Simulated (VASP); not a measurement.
The system is NaSnH3.

```
CELL_PARAMETERS angstrom
3.57475 0.00000 0.00000
0.00000 3.57475 0.00000
0.00000 0.00000 3.57475
ATOMIC_POSITIONS crystal
Na 0.50000 0.50000 0.50000
Sn 0.00000 0.00000 0.00000
H 0.00000 0.00000 0.50000
H 0.50000 0.00000 0.00000
H 0.00000 0.50000 0.00000
```

| Property | Result |
| --- | --- |
| Program | VASP 6.6.1 |
| Task | relaxation of cell and atoms |
| Functional | r2SCAN |
| Potentials or basis | VASP PAW PBE potentials, release 64 (Na_pv, Sn_d, H) |
| Cutoff | 550 eV |
| k mesh | 5 × 5 × 5, shifted |
| Occupations | fermi-dirac, width 0.0151 eV |
| Spin | no spin polarisation |

At the start: pressure 45.0 GPa; volume 9.14 Å³/atom.

**Question.** Where does the relaxation end?

**Answer.** Over 5 steps the energy falls by 533.2 meV/atom and the volume is 14.78 Å³/atom (+61.8 %); space group Pm-3m (No. 221, to 0.1 Å) before and after.

Step by step:
| step | energy change (eV) | largest force (eV/Å) | pressure (GPa) | volume (Å³) |
| --- | --- | --- | --- | --- |
| 1 | 0.0000 | 0.0000 | 45.04 | 45.68 |
| 2 | -2.5167 | 0.0000 | 6.18 | 64.85 |
| 3 | -2.6457 | 0.0000 | 1.91 | 70.18 |
| 4 | -2.5793 | 0.0000 | -3.24 | 81.69 |
| 5 | -2.6658 | 0.0000 | -0.06 | 73.92 |

Final structure:
```
Na Sn H
1.0
     4.19679    0.00000    0.00000
     0.00000    4.19679    0.00000
     0.00000    0.00000    4.19679
Na Sn H
1 1 3
Cartesian
  2.0984 2.0984 2.0984
  0.0000 0.0000 0.0000
  0.0000 0.0000 2.0984
  2.0984 0.0000 0.0000
  0.0000 2.0984 0.0000
```

Caveat: the volume moved by over 15 % at a fixed basis, so the end points are rough; the PAW data sets were made with another functional, which shifts forces and pressure a little.

The r2SCAN cell relaxation behind this (5 atoms in its input) took 5.3 min of wall time on one MPI rank of Intel Xeon 8481C. The command was `mpirun -np 1 vasp_std > vasp.out`. The host was shared with other jobs.
